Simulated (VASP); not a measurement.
Se:

```
Se
1.0
     4.28078    0.00000    0.00000
    -2.14039    3.70726    0.00000
     0.00000    0.00000    5.42875
Se
3
Direct
  0.22903 0.00000 0.16667
  0.00000 0.22903 0.83333
  0.77097 0.77097 0.50000
```

This cell differs from its parent crystal: equal strain along all axes, cell held: +6.0 %.

```yaml
Program: VASP 6.6.1
Task: relaxation of the atoms
Functional: PBEsol
Potentials_or_basis: VASP PAW PBE potentials, release 64 (Se)
Cutoff: 520 eV
k_mesh: 12 × 12 × 8
Occupations: gaussian, width 0.02 eV
Spin: no spin polarisation
```

At the start: pressure -5.2 GPa; volume 28.72 Å³/atom.

Problem. How do energy, volume and symmetry change on relaxing?

Solution. Over 3 steps the energy falls by 7.7 meV/atom at a fixed cell; space group P3_221 (No. 154, to 0.1 Å) before and after.

Step by step:
| step | energy change (eV) | largest force (eV/Å) | pressure (GPa) |
| --- | --- | --- | --- |
| 1 | 0.0000 | 0.4060 | -5.16 |
| 2 | -0.0180 | 0.2000 | -4.35 |
| 3 | -0.0232 | 0.0055 | -3.63 |

Final structure:
```
Se
1.0
     4.28078    0.00000    0.00000
    -2.14039    3.70726    0.00000
     0.00000    0.00000    5.42875
Se
3
Direct
  0.22061 0.00000 0.16667
  0.00000 0.22061 0.83333
  0.77939 0.77939 0.50000
```

Caveat: the cell differs from its parent crystal (equal strain along all axes, cell held: +6.0 %); the PAW data sets were made with another functional, which shifts forces and pressure a little.

Time and hardware: the PBEsol relaxation behind this (3 atoms in its input) took 38 s of wall time on 4 MPI ranks of Intel Xeon Platinum 8375C (Ice Lake). Command: `mpirun -np 4 vasp_std > vasp.out`. The host was shared, so the time is rough.
